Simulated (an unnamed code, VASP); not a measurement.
# One calculation of Pt, two programs

Contents of INCAR:

```
SYSTEM = Pt
PREC     = Accurate       ! precision mode
ENCUT    = 500            ! plane-wave cutoff, eV
EDIFF    = 1E-7           ! SCF threshold, eV
ISMEAR   = 0              ! smearing method
SIGMA    = 0.1            ! smearing width, eV
LREAL    = .False.        ! projectors in reciprocal space
LASPH    = .True.         ! aspherical terms in the spheres
NELM     = 120            ! most SCF steps
ALGO     = Normal         ! electronic algorithm
ISIF     = 3              ! what is computed and relaxed
LWAVE    = .False.        ! write WAVECAR
LCHARG   = .False.        ! write CHGCAR
GGA      = PS             ! functional
IBRION   = 2              ! ionic algorithm
NSW      = 80             ! ionic steps
EDIFFG   = -0.015         ! ionic threshold
GGA_COMPAT= .False.      
NELMIN   = 4
```

The input KPOINTS:

```
regular mesh
0
Gamma
  8 8 8
  0 0 0
```

The input POSCAR:

```
Pt
1.0
    3.9180606899     -3.9180606899      0.0000000000
    3.9180606899      0.0000000000      3.9180606899
    0.0000000000     -3.9180606899      3.9180606899
Pt
8
Direct
    0.5000000000      0.0000000000      0.0000000000
    0.5000000000      0.0000000000      0.5000000000
    0.5000000000      0.5000000000      0.0000000000
    0.5000000000      0.5000000000      0.5000000000
    0.0000000000      0.0000000000      0.0000000000
    0.0000000000      0.0000000000      0.5000000000
    0.0000000000      0.5000000000      0.0000000000
    0.0000000000      0.5000000000      0.5000000000
```

Input for the unnamed code:

```yaml
crystal:
  lattice:
    - [3.9180606899, -3.9180606899, 0.0]
    - [3.9180606899, 0.0, 3.9180606899]
    - [0.0, -3.9180606899, 3.9180606899]
  atoms:
    - { symbol: Pt, position: [0.5, 0.0, 0.0] }
    - { symbol: Pt, position: [0.5, 0.0, 0.5] }
    - { symbol: Pt, position: [0.5, 0.5, 0.0] }
    - { symbol: Pt, position: [0.5, 0.5, 0.5] }
    - { symbol: Pt, position: [0.0, 0.0, 0.0] }
    - { symbol: Pt, position: [0.0, 0.0, 0.5] }
    - { symbol: Pt, position: [0.0, 0.5, 0.0] }
    - { symbol: Pt, position: [0.0, 0.5, 0.5] }
basis:
  ecutwfc: 420
kpoints:
  mp_grid: { grid: [8, 8, 8] }
hamiltonian:
  xc: pbesol
scf:
  occupations: { method: gaussian, width: 0.1 }
output:
  forces: true
  stress: true
  eigenvalues: true
relax:
  adjacent_minimum: "off"
  f_tol: 0.015
  max_steps: 60
  cell: { stress_tol: 0.15 }
```

Alike in both runs: task relaxation of cell and atoms; functional PBEsol; k mesh 8 × 8 × 8; occupations gaussian, width 0.1 eV; no spin polarisation.

|  | VASP | unnamed code |
| --- | --- | --- |
| version | VASP 6.6.1 | unnamed code |
| potentials or method | VASP PAW PBE potentials, release 64 (Pt) | scalar-relativistic, plane waves, PAW |
| plane-wave cutoff (eV) | 500 | 420 |
| valence electrons in the cell | 80 | 144 |

VASP gave:

- gap on the k mesh at the Fermi level, each at its own relaxed structure (eV): none
- relaxed volume (Å³/atom): 15.01
- relaxed length of the cell vector where the two differ most in proportion (Å): 5.538

Question: What did the unnamed code give for the same quantities?

Answer: gap on the k mesh at the Fermi level, each at its own relaxed structure (eV): none; relaxed volume (Å³/atom): 15.04; relaxed length of the cell vector where the two differ most in proportion (Å): 5.541.

VASP's potentials were made for PBE, not for PBEsol. A gap of «none» marks a metal or a gap that the smearing closes. VASP's potentials hold 80 valence electrons a cell and the unnamed code's 144, so a difference there can come from the potentials and not from the codes.

Spin-orbit coupling is off throughout.

How long it took:

|  | unnamed code | VASP |
| --- | --- | --- |
| wall time | 35 s | not given |
| run on | 1 thread | 1 core |
| processor | Arm Neoverse V2 | virtual AMD Turin |
| launch command | `dft run input.yaml --threads 1 --pin off --max-ram 2560MiB --backend cpu --events-out ev --progress --plain --runs-dir out` | `mpirun -np 1 vasp_std > vasp.out` |

Each run was timed once on a shared host, so it is rough. The unnamed code's time covers its whole relaxation, of 2 steps. The unnamed code was a development build. These times show the scale of the cost.
